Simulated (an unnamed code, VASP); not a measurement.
## Two plane-wave programs on Os2F

```
Os F
1.0
     1.54413    0.89151    4.66368
    -1.54413    0.89151    4.66368
     0.00000   -1.78301    4.66368
Os F
2 1
Cartesian
  0.0000 0.0000 10.4933
  0.0000 0.0000 3.4978
  0.0000 0.0000 0.0000
```

Alike in both runs: task relaxation of cell and atoms; functional PBE; k mesh 6 × 6 × 6; occupations gaussian, width 0.1 eV; no spin polarisation.

|  | VASP | unnamed code |
| --- | --- | --- |
| version | VASP 6.6.1 | unnamed code |
| potentials or method | VASP PAW PBE potentials, release 64 (Os_sv_GW, F) | scalar-relativistic, plane waves, PAW |
| plane-wave cutoff (eV) | 700 | 420 |
| valence electrons in the cell | 39 | 39 |

VASP gave:

| Item | Value |
| --- | --- |
| gap on the k mesh at the Fermi level, each at its own relaxed structure (eV) | none |
| relaxed volume (Å³/atom) | 17.69 |
| relaxed length of the cell vector where the two differ most in proportion (Å) | 5.381 |

Question: Estimate the unnamed code's values.

Answer: gap on the k mesh at the Fermi level, each at its own relaxed structure (eV): none; relaxed volume (Å³/atom): 13.40; relaxed length of the cell vector where the two differ most in proportion (Å): 6.366.

A gap of «none» marks a metal or a gap that the smearing closes. One of these differences is far larger than is usual between the two programs; its cause wasn't traced.

The k mesh is coarse, so the values compare programs but aren't converged. Spin-orbit coupling is off throughout. Noted on VASP's run: the volume moved by over 15 %.

Run times:

- unnamed code: 26 s of wall time on 1 thread of an Intel Xeon Platinum 8375C (Ice Lake), started by `dft run input.yaml --threads 1 --pin off --max-ram 2560MiB --backend cpu --events-out ev --progress --plain --runs-dir out`.

Each time is that of a single run on a host shared with other jobs, which can slow it. The unnamed code's time covers its whole relaxation, of 16 steps. The unnamed code was a development build. These times show the scale of the cost.
